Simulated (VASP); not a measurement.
# P (Cmce) in VASP: notebook

Runs on P. Level: PBE. Tasks: single point.

Program: VASP 6.6.1. These are calculated values, not measurements. Logs are shortened: lines on timing, memory, paths and dates and some standing lists are left out, and cuts for length are marked.

**1. The cell of the first run**

Symmetry: Cmce, No. 64, orthorhombic system. Conventional cell: a = 3.310 Å, b = 10.500 Å, c = 4.380 Å, α = 90.00°, β = 90.00°, γ = 90.00°. P (site symmetry m) has 3 P at 2.17 to 2.20 Å within 2.9 Å.

**2. Single point, PBE**

File INCAR:

```
PREC = Accurate ; ENCUT = 520
EDIFF = 1E-6 ; ISMEAR = 0
SIGMA = 0.01 ; LREAL = F
LASPH = T ; NELM = 80
ALGO = Normal ; ISIF = 2
LWAVE = F ; LCHARG = F
GGA = PE ; NBANDS = 18
```

File KPOINTS:

```
Automatic mesh
0
Gamma
  12 12 8
```

File POSCAR:

```
P
1.0
    1.6550000000     -5.2500000000      0.0000000000
    1.6550000000      5.2500000000      0.0000000000
    0.0000000000      0.0000000000      4.3800000000
P
4
Direct
    0.0980000000      0.9020000000      0.9100000000
    0.5980000000      0.4020000000      0.5900000000
    0.9020000000      0.0980000000      0.0900000000
    0.4020000000      0.5980000000      0.4100000000
```

Potentials or basis: VASP PAW PBE potentials, release 64 (P).

Command:

```
> cat potpaw_PBE.64/P/POTCAR > POTCAR
> mpirun -np 1 vasp_std > vasp.out
```

OUTCAR:

```text
PREC = Accurate
   ENCUT = 520
   EDIFF = 1E-6
   ISMEAR = 0
   LREAL = F
   LASPH = T
   NELM = 80
   ISIF = 2
   GGA = PE

 ion  position               nearest neighbor table
   1  0.098  0.902  0.910-   2 2.17   2 2.17   3 2.20
   2  0.598  0.402  0.590-   1 2.17   1 2.17   4 2.20
   3  0.902  0.098  0.090-   4 2.17   4 2.17   1 2.20
   4  0.402  0.598  0.410-   3 2.17   3 2.17   2 2.20

  LATTYP: Found a base centered orthorhombic cell.
 ALAT       =     3.3100000000
 B/A-ratio  =     3.1722054381
 C/A-ratio  =     1.3232628399

  Lattice vectors:

 A1 = (   1.6550000000,  -5.2500000000,   0.0000000000)
 A2 = (   1.6550000000,   5.2500000000,   0.0000000000)
 A3 = (   0.0000000000,   0.0000000000,   4.3800000000)

Analysis of symmetry for initial positions (statically):
=====================================================================
 Subroutine PRICEL returns:
 Original cell was already a primitive cell.

 Routine SETGRP: Setting up the symmetry group for a
 base centered orthorhombic supercell.

 Subroutine GETGRP returns: Found  8 space group operations
 (whereof  4 operations were pure point group operations)
 out of a pool of  8 trial point group operations.

The static configuration has the point symmetry C_2h.
 The point group associated with its full space group is D_2h.

Analysis of symmetry for dynamics (positions and initial velocities):
=====================================================================
 Subroutine PRICEL returns:
 Original cell was already a primitive cell.

 Routine SETGRP: Setting up the symmetry group for a
 base centered orthorhombic supercell.

 Subroutine GETGRP returns: Found  8 space group operations
 (whereof  4 operations were pure point group operations)
 out of a pool of  8 trial point group operations.

The dynamic configuration has the point symmetry C_2h.
 The point group associated with its full space group is D_2h.

 Subroutine INISYM returns: Found  8 space group operations
 (whereof  4 operations are pure point group operations),
 and found     1 'primitive' translations

----------------------------------------------------------------------------------------

                                     Primitive cell

  volume of cell :      76.1135

  direct lattice vectors                    reciprocal lattice vectors
     1.655000000 -5.250000000  0.000000000     0.302114804 -0.095238095  0.000000000
     1.655000000  5.250000000  0.000000000     0.302114804  0.095238095  0.000000000
     0.000000000  0.000000000  4.380000000     0.000000000  0.000000000  0.228310502

  length of vectors
     5.504682098  5.504682098  4.380000000     0.316770657  0.316770657  0.228310502

  position of ions in fractional coordinates (direct lattice)
     0.098000000  0.902000000  0.910000000
     0.598000000  0.402000000  0.590000000
     0.902000000  0.098000000  0.090000000
     0.402000000  0.598000000  0.410000000

  ion indices of the primitive-cell ions
   primitive index   ion index
                 1           1
                 2           2
                 3           3
                 4           4

----------------------------------------------------------------------------------------

 KPOINTS: Automatic mesh

Automatic generation of k-mesh.
 Grid dimensions read from file:
 generate k-points for:   12   12    8

 Generating k-lattice:

  Cartesian coordinates                     Fractional coordinates (reciprocal lattice)
     0.025176234 -0.007936508  0.000000000     0.083333333  0.000000000  0.000000000
     0.025176234  0.007936508  0.000000000     0.000000000  0.083333333  0.000000000
     0.000000000  0.000000000  0.028538813     0.000000000  0.000000000  0.125000000

  Length of vectors
     0.026397555  0.026397555  0.028538813

  Shift w.r.t. Gamma in fractional coordinates (k-lattice)
     0.000000000  0.000000000  0.000000000

 Subroutine IBZKPT returns following result:
 ===========================================

 Found    215 irreducible k-points:

 Following reciprocal coordinates:
            Coordinates               Weight
  0.000000  0.000000  0.000000      1.000000
  0.083333 -0.000000  0.000000      4.000000
  0.166667  0.000000  0.000000      4.000000
  0.250000  0.000000  0.000000      4.000000
  0.333333 -0.000000  0.000000      4.000000
  0.416667  0.000000  0.000000      4.000000
[... 16 lines left out ...]
  0.500000  0.166667  0.000000      4.000000
 -0.416667  0.166667  0.000000      4.000000
 [... further k-points ...]
   k-points           NKPTS =    215   k-points in BZ     NKDIM =    215   number of bands    NBANDS=     18
   number of dos      NEDOS =    301   number of ions     NIONS =      4
   total plane-waves  NPLWV =  63504
   dimension x,y,z NGX =    42 NGY =   42 NGZ =   36
   dimension x,y,z NGXF=    84 NGYF=   84 NGZF=   72
   ions per type =               4
   NGX,Y,Z   is equivalent  to a cutoff of  12.68, 12.68, 13.66 a.u.
   NGXF,Y,Z  is equivalent  to a cutoff of  25.37, 25.37, 27.33 a.u.
 SYSTEM =  unknown system
   PREC   = accura    normal or accurate (medium, high low for compatibility)
   ISTART =      0    job   : 0-new  1-cont  2-samecut
   ICHARG =      2    charge: 1-file 2-atom 10-const
   ISPIN  =      1    spin polarized calculation?
   LNONCOLLINEAR =      F non collinear calculations
   LSORBIT =      F    spin-orbit coupling
   LASPH  =      T    aspherical Exc in radial PAW
   ENCUT  =  520.0 eV  38.22 Ry    6.18 a.u.  10.24 10.24  8.14*2*pi/ulx,y,z
   NELM   =     80;   NELMIN=  2; NELMDL= -5     # of ELM steps
   EDIFF  = 0.1E-05   stopping-criterion for ELM
   LREAL  =      F    real-space projection
   EDIFFG = 0.1E-04   stopping-criterion for IOM
   NSW    =      0    number of steps for IOM
   IBRION =     -1    ionic relax: 0-MD 1-quasi-New 2-CG
   NFREE  =      0    steps in history (QN), initial steepest desc. (CG)
   ISIF   =      2    stress and relaxation
   ISYM   =      2    0-nonsym 1-usesym 2-fastsym
   POTIM  = 0.5000    time-step for ionic-motion
   TEBEG  =    0.0;   TEEND  =   0.0 temperature during run
   PSTRESS=    0.0 pullay stress
   NELECT =      20.0000    total number of electrons
   NUPDOWN=      -1.0000    fix difference up-down
   EMIN   =  10.00;   EMAX   =-10.00  energy-range for DOS
   EFERMI =   0.00;   METHOD = LEGACY
   ISMEAR =     0;   SIGMA  =   0.01  broadening in eV -4-tet -1-fermi 0-gaus
   EFERMI_NEDOS =   21; number of points for ismear=-14 and -15
   IALGO  =     38    algorithm
   IMIX   =      4    mixing-type and parameters
     AMIX     =   0.40;   BMIX     =  1.00
     AMIX_MAG =   1.60;   BMIX_MAG =  1.00
  volume/ion in A,a.u.               =      19.03       128.41
  Fermi-wavevector in a.u.,A,eV,Ry     =   1.048571  1.981511 14.959611  1.099500
  Thomas-Fermi vector in A             =   2.183498
   LORBIT       =      0    0 simple, 1 ext, 2 COOP (PROOUT), +10 PAW based schemes
   GGA     = PE    functional components
   LHFCALC =     F    Hartree Fock is set to
   AEXX    =    0.0000 exact exchange contribution
   IVDW    =     0    specifies the selected vdW correction
   LEPSILON=     F    determine dielectric tensor
   LRPA    =     F    only Hartree local field effects (RPA)
 non-spin polarized calculation
 Gauss-broadening in eV      SIGMA  =   0.01
  energy-cutoff  :      520.00
  volume of cell :       76.11
 maximum number of plane-waves:      2084
 NGX is ok and might be reduce to    42

 number of electron      20.0000000 magnetization

 Free energy of the ion-electron system (eV)
  ---------------------------------------------------
  ext. energy  EPLUGINS =         0.00000000
  ---------------------------------------------------
  free energy    TOTEN  =       -21.35861069 eV

  energy without entropy =      -21.35861069  energy(sigma->0) =      -21.35861069

 E-fermi :   6.8048     XC(G=0):  -9.7762

 val. band max:        6.7612150424   @ k =   0.5000   0.4167   0.0000
 cond. band min:       6.8436162536   @ k =   0.5000   0.5000   0.0000
 fundamental gap:      0.0824012112
 Fermi energy:         6.8047637121

 k-point     1 :       0.0000    0.0000    0.0000
  band No.  band energies     occupation
      1      -9.6089      2.00000
      2      -6.5708      2.00000
      3      -3.1413      2.00000
      4      -0.4769      2.00000
      5       1.6501      2.00000
      6       2.0452      2.00000
[... 10 lines left out ...]
     17      13.7275      0.00000
     18      13.9671      0.00000

 k-point     2 :       0.0833   -0.0000    0.0000
  band No.  band energies     occupation
      1      -9.5228      2.00000
      2      -6.4927      2.00000
      3      -3.1942      2.00000
      4      -0.3977      2.00000
      5       1.6031      2.00000
      6       1.7166      2.00000
[... 10 lines left out ...]
     17      12.9901      0.00000
     18      13.8685      0.00000

 k-point     3 :       0.1667    0.0000    0.0000
  band No.  band energies     occupation
      1      -9.2657      2.00000
      2      -6.2583      2.00000
      3      -3.4170      2.00000
      4      -0.1657      2.00000
      5       0.7854      2.00000
      6       0.9446      2.00000
[... 10 lines left out ...]
     17      11.6912      0.00000
     18      13.8262      0.00000

 k-point     4 :       0.2500    0.0000    0.0000
  band No.  band energies     occupation
      1      -8.8412      2.00000
      2      -5.8671      2.00000
      3      -3.9404      2.00000
      4      -0.3722      2.00000
      5       0.1968      2.00000
      6       0.3938      2.00000
[... 375 lines left out ...]
      4      -2.5540      2.00000
      5       0.6141      2.00000
      6       1.1598      2.00000
[... 10 lines left out ...]
     17      13.1359      0.00000
     18      13.4490      0.00000

 k-point    23 :       0.5000    0.1667    0.0000
  band No.  band energies     occupation
      1      -8.1705      2.00000
      2      -5.5375      2.00000
      3      -4.8085      2.00000
      4      -1.4262      2.00000
      5       0.3651      2.00000
      6       0.9342      2.00000
[... 10 lines left out ...]
     17      13.0966      0.00000
     18      13.2890      0.00000

 k-point    24 :      -0.4167    0.1667    0.0000
  band No.  band energies     occupation
      1      -8.7579      2.00000
      2      -6.0809      2.00000
      3      -3.9563      2.00000
      4      -0.2529      2.00000
      5       0.4012      2.00000
      6       0.5119      2.00000
[... 10 lines left out ...]
     17      11.6776      0.00000
     18      12.6093      0.00000

 [... further k-points ...]

------------------------ aborting loop because EDIFF is reached ----------------------------------------

  FORCE on cell =-STRESS in cart. coord.  units (eV):
  Direction    XX          YY          ZZ          XY          YZ          ZX
  --------------------------------------------------------------------------------------
  -------------------------------------------------------------------------------------
  Total        2.0329296      2.8553723      3.5419117      0.0000000      0.0000000      0.0000000
  in kB       42.7928794     60.1051811     74.5567383      0.0000000      0.0000000      0.0000000
  external PRESSURE =      59.1515996 kB  Pullay stress =       0.0000000 kB

 VOLUME and BASIS-vectors are now :
 -----------------------------------------------------------------------------
  energy-cutoff  :      520.00
  volume of cell :       76.11
      direct lattice vectors                 reciprocal lattice vectors
     1.655000000 -5.250000000  0.000000000     0.302114804 -0.095238095  0.000000000
     1.655000000  5.250000000  0.000000000     0.302114804  0.095238095  0.000000000
     0.000000000  0.000000000  4.380000000     0.000000000  0.000000000  0.228310502

 POSITION                                       TOTAL-FORCE (eV/Angst)
 -----------------------------------------------------------------------------------
      1.65500      4.22100      3.98580         0.000000     -0.496647      0.820703
      1.65500     -1.02900      2.58420         0.000000     -0.496647     -0.820703
      1.65500     -4.22100      0.39420         0.000000      0.496647     -0.820703
      1.65500      1.02900      1.79580         0.000000      0.496647      0.820703
 -----------------------------------------------------------------------------------
    total drift:                               -0.000000     -0.000000     -0.000000

  FREE ENERGIE OF THE ION-ELECTRON SYSTEM (eV)
  ---------------------------------------------------
  free  energy   TOTEN  =       -21.3586106899 eV

  energy  without entropy=      -21.3586106899  energy(sigma->0) =      -21.35861069
```

Run time: 4.1 min. Hardware: 1 thread of Intel Xeon Platinum 8259CL at 2.50GHz (Skylake/Cascade Lake), shared host; peak memory 0.37 GiB.

Results:

* Free energy: -21.3586 eV
* Pressure: 5.9 GPa
* Largest force: 0.959 eV/Å
* Band gap on the k mesh: 0.08 eV (least direct gap 0.12 eV)

Forces in eV/Å, atoms in the order of the input:
```
P    0.000 -0.497  0.821
P    0.000 -0.497 -0.821
P    0.000  0.497 -0.821
P    0.000  0.497  0.821
```

Levels at points of the mesh, in eV from the valence-band top:
```csv
k point,band 8,band 9,band 10,band 11,band 12,band 13
"(0.00, 0.00, 0.00)",-3.15,-2.90,-1.37,0.53,0.55,1.45
"(0.50, 0.00, 0.00)",-3.60,-2.85,-2.85,0.72,0.72,1.41
"(0.50, 0.50, 0.00)",-2.92,-1.54,-0.04,0.08,0.34,1.78
"(0.00, 0.00, 0.50)",-3.86,-1.70,-1.70,1.11,1.11,2.58
"(0.50, 0.00, 0.50)",-5.63,-1.99,-1.99,1.50,1.50,3.81
"(0.50, 0.50, 0.50)",-2.79,-2.00,-2.00,1.08,1.08,2.70
```

Caveat: the cell stands under pressure. A k mesh can miss the band edges.

(Continued in part 2 of 2.)
